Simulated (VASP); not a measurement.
# TaN (R-3m) in VASP: notebook

The runs below take TaN through single point, with PBE.

Program: VASP 6.6.1. These are calculated values, not measurements. Logs are shortened: lines on timing, memory, paths and dates and some standing lists are left out, and cuts for length are marked.

## 1. The cell of the first run

The structure is trigonal, space group R-3m (No. 166). The conventional cell has a = 3.273 Å, b = 3.273 Å, c = 6.684 Å, α = 90.00°, β = 90.00°, γ = 120.00°. Within 3.0 Å of Ta (site symmetry -3m) lie 6 N at 2.19 Å and 6 Ta at 2.92 Å. Within 3.0 Å of N (site symmetry -3m) lie 6 Ta at 2.19 Å and 6 N at 2.92 Å.

## 2. Single point, PBE (10.34 Å³/atom)

INCAR

```
  PREC = Accurate
  ENCUT = 700
  EDIFF = 1E-6
  ISMEAR = 0
  SIGMA = 0.15
  LREAL = False
  LASPH = True
  NELM = 120
  ALGO = Normal
  ISIF = 2
  LWAVE = False
  LCHARG = False
  GGA = PE
  NBANDS = 16
  GGA_COMPAT = False
```

KPOINTS

```
Automatic mesh
0
Gamma
  20 20 20
```

POSCAR

```
TaN
1.0
   -0.2567597797      2.0577815040      2.0577815040
    2.0577815040     -0.2567597797      2.0577815040
    2.0577815040      2.0577815040     -0.2567597797
Ta N
1 1
Direct
    0.5000000000      0.5000000000      0.5000000000
    0.0000000000      0.0000000000      0.0000000000
```

Potentials or basis: VASP PAW PBE potentials, release 64 (Ta_sv_GW, N).

Command:

```bash
$ cat potpaw_PBE.64/Ta_sv_GW/POTCAR potpaw_PBE.64/N/POTCAR > POTCAR
$ mpirun -np 1 vasp_std > vasp.out
```

OUTCAR:

```text
PREC = Accurate
   ENCUT = 700
   EDIFF = 1E-6
   ISMEAR = 0
   LREAL = False
   LASPH = True
   NELM = 120
   ISIF = 2
   GGA = PE

 ion  position               nearest neighbor table
   1  0.500  0.500  0.500-   2 2.19   2 2.19   2 2.19   2 2.19   2 2.19   2 2.19
   2  0.000  0.000  0.000-   1 2.19   1 2.19   1 2.19   1 2.19   1 2.19   1 2.19

  LATTYP: Found a trigonal (rhomboedric) cell.
 ALAT       =     2.9214474188
 COS(alpha) =     0.3723266135

  Lattice vectors:

 A1 = (  -0.2567597797,   2.0577815040,   2.0577815040)
 A2 = (   2.0577815040,  -0.2567597797,   2.0577815040)
 A3 = (   2.0577815040,   2.0577815040,  -0.2567597797)

Analysis of symmetry for initial positions (statically):
=====================================================================
 Subroutine PRICEL returns:
 Original cell was already a primitive cell.

 Routine SETGRP: Setting up the symmetry group for a
 trigonal (rhombohedral) supercell.

 Subroutine GETGRP returns: Found 12 space group operations
 (whereof 12 operations were pure point group operations)
 out of a pool of 12 trial point group operations.

The static configuration has the point symmetry D_3d.

Analysis of symmetry for dynamics (positions and initial velocities):
=====================================================================
 Subroutine PRICEL returns:
 Original cell was already a primitive cell.

 Routine SETGRP: Setting up the symmetry group for a
 trigonal (rhombohedral) supercell.

 Subroutine GETGRP returns: Found 12 space group operations
 (whereof 12 operations were pure point group operations)
 out of a pool of 12 trial point group operations.

The dynamic configuration has the point symmetry D_3d.

 Subroutine INISYM returns: Found 12 space group operations
 (whereof 12 operations are pure point group operations),
 and found     1 'primitive' translations

----------------------------------------------------------------------------------------

                                     Primitive cell

  volume of cell :      20.6720

  direct lattice vectors                    reciprocal lattice vectors
    -0.256759780  2.057781504  2.057781504    -0.201651467  0.230399586  0.230399586
     2.057781504 -0.256759780  2.057781504     0.230399586 -0.201651467  0.230399586
     2.057781504  2.057781504 -0.256759780     0.230399586  0.230399586 -0.201651467

  length of vectors
     2.921447419  2.921447419  2.921447419     0.383185664  0.383185664  0.383185664

  position of ions in fractional coordinates (direct lattice)
     0.500000000  0.500000000  0.500000000
     0.000000000  0.000000000  0.000000000

  ion indices of the primitive-cell ions
   primitive index   ion index
                 1           1
                 2           2

----------------------------------------------------------------------------------------

 KPOINTS: Automatic mesh

Automatic generation of k-mesh.
 Grid dimensions read from file:
 generate k-points for:   20   20   20

 Generating k-lattice:

  Cartesian coordinates                     Fractional coordinates (reciprocal lattice)
    -0.010082573  0.011519979  0.011519979     0.050000000  0.000000000  0.000000000
     0.011519979 -0.010082573  0.011519979     0.000000000  0.050000000  0.000000000
     0.011519979  0.011519979 -0.010082573     0.000000000  0.000000000  0.050000000

  Length of vectors
     0.019159283  0.019159283  0.019159283

  Shift w.r.t. Gamma in fractional coordinates (k-lattice)
     0.000000000  0.000000000  0.000000000

 Subroutine IBZKPT returns following result:
 ===========================================

 Found    781 irreducible k-points:

 Following reciprocal coordinates:
            Coordinates               Weight
  0.000000  0.000000  0.000000      1.000000
  0.050000  0.000000  0.000000      6.000000
  0.100000 -0.000000 -0.000000      6.000000
  0.150000  0.000000 -0.000000      6.000000
  0.200000 -0.000000 -0.000000      6.000000
  0.250000 -0.000000 -0.000000      6.000000
[... 16 lines left out ...]
 -0.400000  0.050000  0.000000     12.000000
 -0.350000  0.050000 -0.000000     12.000000
 [... further k-points ...]
   k-points           NKPTS =    781   k-points in BZ     NKDIM =    781   number of bands    NBANDS=     16
   number of dos      NEDOS =    301   number of ions     NIONS =      2
   total plane-waves  NPLWV =  21952
   dimension x,y,z NGX =    28 NGY =   28 NGZ =   28
   dimension x,y,z NGXF=    56 NGYF=   56 NGZF=   56
   ions per type =               1   1
   NGX,Y,Z   is equivalent  to a cutoff of  15.93, 15.93, 15.93 a.u.
   NGXF,Y,Z  is equivalent  to a cutoff of  31.87, 31.87, 31.87 a.u.
 SYSTEM =  unknown system
   PREC   = accura    normal or accurate (medium, high low for compatibility)
   ISTART =      0    job   : 0-new  1-cont  2-samecut
   ICHARG =      2    charge: 1-file 2-atom 10-const
   ISPIN  =      1    spin polarized calculation?
   LNONCOLLINEAR =      F non collinear calculations
   LSORBIT =      F    spin-orbit coupling
   LASPH  =      T    aspherical Exc in radial PAW
   ENCUT  =  700.0 eV  51.45 Ry    7.17 a.u.   6.30  6.30  6.30*2*pi/ulx,y,z
   NELM   =    120;   NELMIN=  2; NELMDL= -5     # of ELM steps
   EDIFF  = 0.1E-05   stopping-criterion for ELM
   LREAL  =      F    real-space projection
   EDIFFG = 0.1E-04   stopping-criterion for IOM
   NSW    =      0    number of steps for IOM
   IBRION =     -1    ionic relax: 0-MD 1-quasi-New 2-CG
   NFREE  =      0    steps in history (QN), initial steepest desc. (CG)
   ISIF   =      2    stress and relaxation
   ISYM   =      2    0-nonsym 1-usesym 2-fastsym
   POTIM  = 0.5000    time-step for ionic-motion
   TEBEG  =    0.0;   TEEND  =   0.0 temperature during run
   PSTRESS=    0.0 pullay stress
   NELECT =      18.0000    total number of electrons
   NUPDOWN=      -1.0000    fix difference up-down
   EMIN   =  10.00;   EMAX   =-10.00  energy-range for DOS
   EFERMI =   0.00;   METHOD = LEGACY
   ISMEAR =     0;   SIGMA  =   0.15  broadening in eV -4-tet -1-fermi 0-gaus
   EFERMI_NEDOS =   21; number of points for ismear=-14 and -15
   IALGO  =     38    algorithm
   IMIX   =      4    mixing-type and parameters
     AMIX     =   0.40;   BMIX     =  1.00
     AMIX_MAG =   1.60;   BMIX_MAG =  1.00
  volume/ion in A,a.u.               =      10.34        69.75
  Fermi-wavevector in a.u.,A,eV,Ry     =   1.563285  2.954180 33.250735  2.443860
  Thomas-Fermi vector in A             =   2.666079
   LORBIT       =      0    0 simple, 1 ext, 2 COOP (PROOUT), +10 PAW based schemes
   GGA     = PE    functional components
   LHFCALC =     F    Hartree Fock is set to
   AEXX    =    0.0000 exact exchange contribution
   IVDW    =     0    specifies the selected vdW correction
   LEPSILON=     F    determine dielectric tensor
   LRPA    =     F    only Hartree local field effects (RPA)
 non-spin polarized calculation
 Gauss-broadening in eV      SIGMA  =   0.15
  energy-cutoff  :      700.00
  volume of cell :       20.67
 maximum number of plane-waves:       881
 NGX is ok and might be reduce to    28

 number of electron      18.0000000 magnetization

 Free energy of the ion-electron system (eV)
  ---------------------------------------------------
  ext. energy  EPLUGINS =         0.00000000
  ---------------------------------------------------
  free energy    TOTEN  =       -24.08646340 eV

  energy without entropy =      -24.07640420  energy(sigma->0) =      -24.08143380

 E-fermi :  13.9755     XC(G=0): -13.9520

 val. band max:       13.9741228623   @ k =  -0.0500   0.1000   0.0500
 cond. band min:      13.9791777253   @ k =  -0.1000   0.5000   0.1000
 fundamental gap:      0.0050548629
 Fermi energy:        13.9755205661

 k-point     1 :       0.0000    0.0000    0.0000
  band No.  band energies     occupation
      1     -55.3406      2.00000
      2     -21.5600      2.00000
      3     -21.5600      2.00000
      4     -21.2950      2.00000
      5      -4.7593      2.00000
      6      10.2683      2.00000
[... 8 lines left out ...]
     15      24.0365      0.00000
     16      37.0345      0.00000

 k-point     2 :       0.0500    0.0000    0.0000
  band No.  band energies     occupation
      1     -55.3391      2.00000
      2     -21.5792      2.00000
      3     -21.5597      2.00000
      4     -21.3033      2.00000
      5      -4.6988      2.00000
      6       9.8147      2.00000
[... 8 lines left out ...]
     15      24.1880      0.00000
     16      35.7622      0.00000

 k-point     3 :       0.1000   -0.0000   -0.0000
  band No.  band energies     occupation
      1     -55.3349      2.00000
      2     -21.6387      2.00000
      3     -21.5589      2.00000
      4     -21.3232      2.00000
      5      -4.5216      2.00000
      6       9.0160      2.00000
[... 8 lines left out ...]
     15      24.6167      0.00000
     16      34.0065      0.00000

 k-point     4 :       0.1500    0.0000   -0.0000
  band No.  band energies     occupation
      1     -55.3282      2.00000
      2     -21.7382      2.00000
      3     -21.5577      2.00000
      4     -21.3453      2.00000
      5      -4.2394      2.00000
      6       8.1265      2.00000
[... 8 lines left out ...]
     15      25.2351      0.00000
     16      32.4581      0.00000
[... 324 lines left out ...]
 k-point    22 :      -0.4500    0.0500    0.0000
  band No.  band energies     occupation
      1     -55.2800      2.00000
      2     -22.4501      2.00000
      3     -21.5623      2.00000
      4     -21.4338      2.00000
      5      -1.7921      2.00000
      6       3.8090      2.00000
[... 8 lines left out ...]
     15      25.1357      0.00000
     16      25.7479      0.00000

 k-point    23 :      -0.4000    0.0500    0.0000
  band No.  band energies     occupation
      1     -55.2838      2.00000
      2     -22.3942      2.00000
      3     -21.5659      2.00000
      4     -21.4286      2.00000
      5      -2.0239      2.00000
      6       4.1289      2.00000
[... 8 lines left out ...]
     15      25.3325      0.00000
     16      25.9543      0.00000

 k-point    24 :      -0.3500    0.0500   -0.0000
  band No.  band energies     occupation
      1     -55.2902      2.00000
      2     -22.3014      2.00000
      3     -21.5694      2.00000
      4     -21.4197      2.00000
      5      -2.3893      2.00000
      6       4.6501      2.00000
[... 8 lines left out ...]
     15      25.4528      0.00000
     16      26.7112      0.00000

 [... further k-points ...]

------------------------ aborting loop because EDIFF is reached ----------------------------------------

  FORCE on cell =-STRESS in cart. coord.  units (eV):
  Direction    XX          YY          ZZ          XY          YZ          ZX
  --------------------------------------------------------------------------------------
  -------------------------------------------------------------------------------------
  Total        2.0212581      2.0212581      2.0212581      1.4071786      1.4071786      1.4071786
  in kB      156.6570229    156.6570229    156.6570229    109.0629643    109.0629643    109.0629643
  external PRESSURE =     156.6570229 kB  Pullay stress =       0.0000000 kB

 VOLUME and BASIS-vectors are now :
 -----------------------------------------------------------------------------
  energy-cutoff  :      700.00
  volume of cell :       20.67
      direct lattice vectors                 reciprocal lattice vectors
    -0.256759780  2.057781504  2.057781504    -0.201651467  0.230399586  0.230399586
     2.057781504 -0.256759780  2.057781504     0.230399586 -0.201651467  0.230399586
     2.057781504  2.057781504 -0.256759780     0.230399586  0.230399586 -0.201651467

 POSITION                                       TOTAL-FORCE (eV/Angst)
 -----------------------------------------------------------------------------------
      1.92940      1.92940      1.92940        -0.000000      0.000000      0.000000
      0.00000      0.00000      0.00000         0.000000     -0.000000     -0.000000
 -----------------------------------------------------------------------------------
    total drift:                                0.000000      0.000000      0.000000

  FREE ENERGIE OF THE ION-ELECTRON SYSTEM (eV)
  ---------------------------------------------------
  free  energy   TOTEN  =       -24.0864634044 eV

  energy  without entropy=      -24.0764041952  energy(sigma->0) =      -24.08143380
```

Run time: 5.7 min. Hardware: 1 thread of Intel Xeon Platinum 8375C at 2.90GHz (Ice Lake), shared host; peak memory 0.54 GiB.

What came out:

| Quantity | Value |
| --- | --- |
| Free energy | -24.0865 eV |
| Pressure | 15.7 GPa |
| Band gap on the k mesh | zero (bands 9 and 10 overlap by 5.86 eV) |

Stress tensor (GPa, compression positive):
```
15.67 10.91 10.91
10.91 15.67 10.91
10.91 10.91 15.67
```

Levels at points of the mesh, in eV from the Fermi level:
```tsv
k point	band 5	band 6	band 7	band 8	band 9	band 10	band 11	band 12	band 13	band 14
(0.00, 0.00, 0.00)	-18.73	-3.71	-3.71	-3.09	-3.09	-2.90	-0.59	0.81	0.81	3.23
(0.50, 0.00, 0.00)	-15.68	-10.32	-7.72	-5.93	0.33	0.63	4.71	4.74	7.16	7.94
(0.50, 0.50, 0.00)	-17.35	-6.44	-5.35	-4.86	-3.70	1.99	2.74	4.67	4.67	8.59
(0.50, 0.50, 0.50)	-15.16	-10.08	-8.41	-8.41	2.90	3.58	3.58	3.90	8.67	8.67
```

Caveat: the cell stands under pressure; spin-orbit coupling is left out, which moves the levels of the heavy elements.

[end of part 1 of 2]
